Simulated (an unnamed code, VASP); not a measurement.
**AlNi: VASP beside the unnamed code**

```xyz
8
Lattice="-1.6830 -3.8769 -1.8583 -3.1738 1.8472 1.8485 0.0009 4.0372 -4.0381" Properties=species:S:1:pos:R:3 pbc="T T T"
Al   -1.8468    2.1130   -3.9438
Al   -1.8472    0.0944   -1.9247
Al    0.2130    1.9615   -2.0756
Al    0.2126   -0.0571   -0.0566
Ni   -3.3968    2.0547   -1.9817
Ni   -1.4107    3.8670   -2.1892
Ni   -3.3973    0.0361    0.0374
Ni   -1.4112    1.8484   -0.1701
```

Alike in both runs: functional PBE; k mesh 6 × 4 × 4; occupations gaussian, width 0.1 eV; no spin polarisation.

The unnamed code relaxed the structure, and its values are those at the end. VASP's run is a single point on that final structure, the one shown.

|  | VASP | unnamed code |
| --- | --- | --- |
| version | VASP 6.6.1 | unnamed code |
| potentials or method | VASP PAW PBE potentials, release 64 (Al, Ni) | scalar-relativistic, plane waves, PAW |
| plane-wave cutoff (eV) | 600 | 420 |
| valence electrons in the cell | 52 | 84 |

The unnamed code gave:

| Quantity | Value |
| --- | --- |
| gap on the k mesh at the Fermi level (eV) | none |
| pressure (GPa) | 0.1 |
| rms of the force components (eV/Å) | 0.009 |

**Question.** Which values does VASP return?

**Answer.** gap on the k mesh at the Fermi level (eV): none; pressure (GPa): 0.1; rms of the force components (eV/Å): 0.007.

A gap of «none» marks a metal or a gap that the smearing closes. With one functional, cell and mesh, what is left measures potentials, basis and numerics. VASP's potentials hold 52 valence electrons a cell and the unnamed code's 84, so a difference there can come from the potentials and not from the codes.

The k mesh is coarse, so the values compare programs but aren't converged.

How long it took:

- unnamed code: 13 s of wall time on 4 threads of an AMD EPYC 9R45 (Zen 5), started by `dft run input.yaml --threads 4 --pin off --max-ram 10240MiB --backend cpu --events-out ev --progress --plain --runs-dir out`.

Each time is that of a single run on a host shared with other jobs, which can slow it. The unnamed code's time covers its whole relaxation, of 7 steps. The unnamed code was a development build. These times show the scale of the cost.
